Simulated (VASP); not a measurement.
Write the native input for VASP 6.6.1 that does the following.

| Quantity | Value |
| --- | --- |
| Task | single point |
| Functional | PBE |
| Potentials or basis | VASP PAW PBE potentials, release 64 (Si, Mo_sv) |
| Cutoff | 400 eV |
| k mesh | 10 × 10 × 1 |
| Occupations | methfessel-paxton, width 0.1 eV |
| Spin | no spin polarisation |
| Dipole correction | yes |
| Further INCAR settings | ALGO = Normal; EDIFF = 1e-06; NBANDS = 31; NELMDL = -8 |

The structure of Si2Mo lies in POSCAR:

```
Si2Mo
1.0
    3.2165956257      0.0000000000      0.0000000000
    0.0000000000      3.2165956257      0.0000000000
    0.0000000000      0.0000000000     27.9595517771
Si Mo
4 2
Direct
    0.0000000000      0.0000000000      0.2145957148
    0.0000000000      1.0000000000      0.3046097227
    0.5000000000      0.5000000000      0.3515649463
    0.5000000000      0.5000000000      0.4485678281
    0.5000000000      0.5000000000      0.2572271811
    0.0000000000      0.0000000000      0.3972830758
```

The input as run:

INCAR

```
SYSTEM = Si2Mo
ALGO = Normal ; DIPOL = 0.5 0.5 0.329
EDIFF = 1E-6 ; ENCUT = 400
GGA = PE ; GGA_COMPAT = .False.
IDIPOL = 3 ; ISIF = 2
ISMEAR = 1 ; LASPH = .True.
LCHARG = .False. ; LDIPOL = .True.
LREAL = .False. ; LWAVE = .False.
NBANDS = 31 ; NELM = 120
NELMDL = -8 ; PREC = Accurate
SIGMA = 0.1
```

KPOINTS

```
k-points
0
Gamma
  10 10 1
  0 0 0
```

Potentials or basis: VASP PAW PBE potentials, release 64 (Si, Mo_sv).

Run with:

```sh
$ cat potpaw_PBE.64/Si/POTCAR potpaw_PBE.64/Mo_sv/POTCAR > POTCAR
$ mpirun -np 1 vasp_std > vasp.out
```

Results of the run:

```json
{
 "Largest force": "1.107 eV/Å",
 "Band gap on the k mesh": "zero (bands 22 and 23 overlap by 0.61 eV)"
}
```

Wall time 5 min on 1 thread of Intel Xeon 8481C, with other jobs on the host, peak memory 0.37 GiB.
